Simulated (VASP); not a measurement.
Runs of VASP 6.6.1 on InAs. The structure is that of space group Fm-3m (No. 225), or close to it. The cells are those of the table. 

```tsv
level	cell	k mesh	cutoff (eV)	grid for exact exchange (PRECFOCK)	share of exact exchange	screening parameter	gap on the mesh (eV)	pressure (GPa)
PBE-based screened hybrid with 25 % exact exchange	a = 4.036 Å, angles 60.0°, 2 atoms	4 × 4 × 4	520	Normal	0.25	0.3 1/Å	none	-0.2
HSE06	a = 4.028 Å, angles 60.0°, 2 atoms	4 × 4 × 4	520	Normal	0.25	0.2079 1/Å	none	-0.2
PBEsol-based screened hybrid with 25 % exact exchange	a = 3.973 Å, angles 60.0°, 2 atoms	4 × 4 × 4	520	Normal	0.25	0.207 1/Å	none	(a)
r2SCAN	a = 4.014 Å, angles 60.0°, 2 atoms	8 × 8 × 8	550	-	-	-	none	0.4
r2SCAN	a = 4.149 Å, angles 60.0°, 2 atoms	8 × 8 × 8	550	-	-	-	none	-5.3
```

Alike in all rows: task single point; potentials or basis VASP PAW PBE potentials, release 64 (In_d, As); no spin polarisation; smearing fermi-dirac 0.05 eV.

Problem. Estimate the missing entries.

Solution. (a) -0.1.

Caveats: some runs use coarse meshes; the PAW data sets were made with another functional, which shifts forces and pressure a little; spin-orbit coupling is left out, which moves the levels of the heavy elements; the cell stands under tension (at least some runs).

A k mesh can miss the band edges, and the runs leave out spin-orbit coupling on As, In.

A gap of «none» marks levels without a gap at the run's occupations.

Run times: 5 timed runs behind this (inputs of 2 atoms) needed 57 s to 5.8 min of wall time each (median 4.4 min), on one MPI rank of Intel Xeon Platinum 8259CL (Skylake/Cascade Lake) or Intel Xeon Platinum 8488C (Sapphire Rapids). Of these: r2SCAN single point (2 runs), 57 to 63 s each; HSE06 single point, 4.4 min. The times give a sense of scale, and aren't a controlled comparison. The hosts were shared, so the times are rough.
